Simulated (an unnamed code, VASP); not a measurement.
# One calculation of SnO2, two programs

File POSCAR:

```
SnO2
1.0
    3.1889330223      0.0000000000      0.0000000000
   -1.5944665111      2.7616970083      0.0000000000
    0.0000000000      0.0000000000     28.5336526072
Sn O
1 2
Direct
    0.0000000000      0.0000000000      0.3154170314
    0.3333333333      0.6666666667      0.3501534416
    0.6666666667      0.3333333333      0.2806806212
```

File INCAR.step1:

```
PREC = Accurate
ENCUT = 520
ISMEAR = 0
SIGMA = 0.01
LREAL = F
LASPH = T
NELM = 80
LDIPOL = T
IDIPOL = 3
DIPOL = 0.5 0.5 0.315
NBANDS = 20
GGA = PE
ALGO = Normal
EDIFF = 1E-4
LWAVE = T
LCHARG = F
```

INCAR.step2

```
PREC = Accurate
ENCUT = 520
EDIFF = 1E-6
ISMEAR = 0
SIGMA = 0.01
LREAL = F
LASPH = T
NELM = 80
ALGO = Normal
ISIF = 2
LWAVE = F
LCHARG = F
LDIPOL = T
IDIPOL = 3
DIPOL = 0.5 0.5 0.315
METAGGA = R2SCAN
LMIXTAU = T
NBANDS = 20
ISTART = 1
```

Contents of KPOINTS:

```
regular mesh
0
Gamma
  12 12 1
```

Input for the unnamed code:

```yaml
crystal:
  lattice:
    - [3.1889330223, 0.0, 0.0]
    - [-1.5944665111, 2.7616970083, 0.0]
    - [0.0, 0.0, 28.5336526072]
  atoms:
    - { symbol: Sn, position: [0.0, 0.0, 0.3154170314] }
    - { symbol: O, position: [0.3333333333, 0.6666666667, 0.3501534416] }
    - { symbol: O, position: [0.6666666667, 0.3333333333, 0.2806806212] }
  periodic: [true, true, false]
kpoints:
  mp_grid: { grid: [12, 12, 1] }
  band_path:
    path:
      - [0.0, 0.0, 0.0]
      - [0.5, 0.0, 0.0]
      - [0.3333333333, 0.3333333333, 0.0]
      - [0.05, 0.0, 0.0]
      - [0.244792, 0.244792, 0.0]
    npoints: 1
hamiltonian:
  xc: r2scan
scf:
  occupations: { method: fixed }
  n_extra_bands: 4
output:
  forces: true
  stress: true
  eigenvalues: true
```

Alike in both runs: task single point; functional r2SCAN; k mesh 12 × 12 × 1; no spin polarisation.

|  | VASP | unnamed code |
| --- | --- | --- |
| version | VASP 6.6.1 | unnamed code |
| potentials or method | VASP PAW PBE potentials, release 64 (Sn_d, O) | plane waves, PAW |
| plane-wave cutoff (eV) | 520 | 500 |
| occupations | gaussian, width 0.01 eV | fixed |
| valence electrons in the cell | 26 | 26 |

The unnamed code gave:

- gap on the k mesh at the Fermi level (eV): 3.44
- rms of the force components (eV/Å): 0.000

Problem. Estimate VASP's values.

Solution. gap on the k mesh at the Fermi level (eV): 3.43; rms of the force components (eV/Å): 0.042.

VASP's potentials were made for PBE, not for r2SCAN. Atom by atom the forces differ by 0.041 eV/Å (rms over components).

Run times:

|  | unnamed code | VASP |
| --- | --- | --- |
| wall time | 2.5 s | not given |
| run on | 4 threads | 1 core |
| processor | AMD EPYC 9R45 (Zen 5) | Intel Xeon 8259CL |
| launch command | `dft run input.yaml --threads 4 --pin off --max-ram 5529MiB --backend cpu --events-out ev --progress --plain --runs-dir out` | `mpirun -np 1 vasp_std > vasp.out` |

Each time is that of a single run on a host shared with other jobs, which can slow it. A run may also have computed things that aren't shown. The unnamed code was a development build. These times show the scale of the cost.
